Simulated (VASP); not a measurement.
Input of a VASP 6.6.1 run:

Contents of POSCAR:

```
AlIr
1.0
    2.9945548500      0.0000000000      0.0000000000
    0.0000000000      2.9945548500      0.0000000000
    0.0000000000      0.0000000000      2.9945548500
Al Ir
1 1
Direct
    0.0000000000      0.0000000000      0.0000000000
    0.5000000000      0.5000000000      0.5000000000
```

Contents of INCAR.step1:

```
PREC = Accurate
ENCUT = 520
EDIFF = 1E-6
ISMEAR = -1
SIGMA = 0.03
LREAL = F
LASPH = T
NELM = 150
ALGO = Normal
ISIF = 2
LWAVE = F
LCHARG = T
ISPIN = 2
MAGMOM = 0 0.8
LMAXMIX = 4
NBANDS = 17
```

Contents of KPOINTS.step1:

```
Automatic mesh
0
Gamma
  11 11 11
```

Contents of INCAR.step2:

```
PREC = Accurate
ENCUT = 520
EDIFF = 1E-6
ISMEAR = -5
SIGMA = 0.03
LREAL = F
LASPH = T
NELM = 150
ALGO = Normal
ISIF = 2
LWAVE = F
LCHARG = F
ISPIN = 2
MAGMOM = 0 0.8
LORBIT = 11
LMAXMIX = 4
NBANDS = 17
NEDOS = 2001
ICHARG = 11
```

File KPOINTS.step2:

```
Automatic mesh
0
Gamma
  17 17 17
```

Potentials or basis: VASP PAW LDA potentials, release 64 (Al, Ir).

The run is started by

```sh
$ cat potpaw_LDA.64/Al/POTCAR potpaw_LDA.64/Ir/POTCAR > POTCAR
$ cp INCAR.step1 INCAR
$ cp KPOINTS.step1 KPOINTS
$ mpirun -np 1 vasp_std > vasp.out
$ cp INCAR.step2 INCAR
$ cp KPOINTS.step2 KPOINTS
$ mpirun -np 1 vasp_std > vasp.out
```

(1) Predict the net moment.

## Answers

(1) 0.00 μB per cell.

Cost: the VASP run behind this (2 atoms in its input) took 1.7 min of wall time on one MPI rank of Intel Xeon 8481C. The host was shared, so the time is rough.
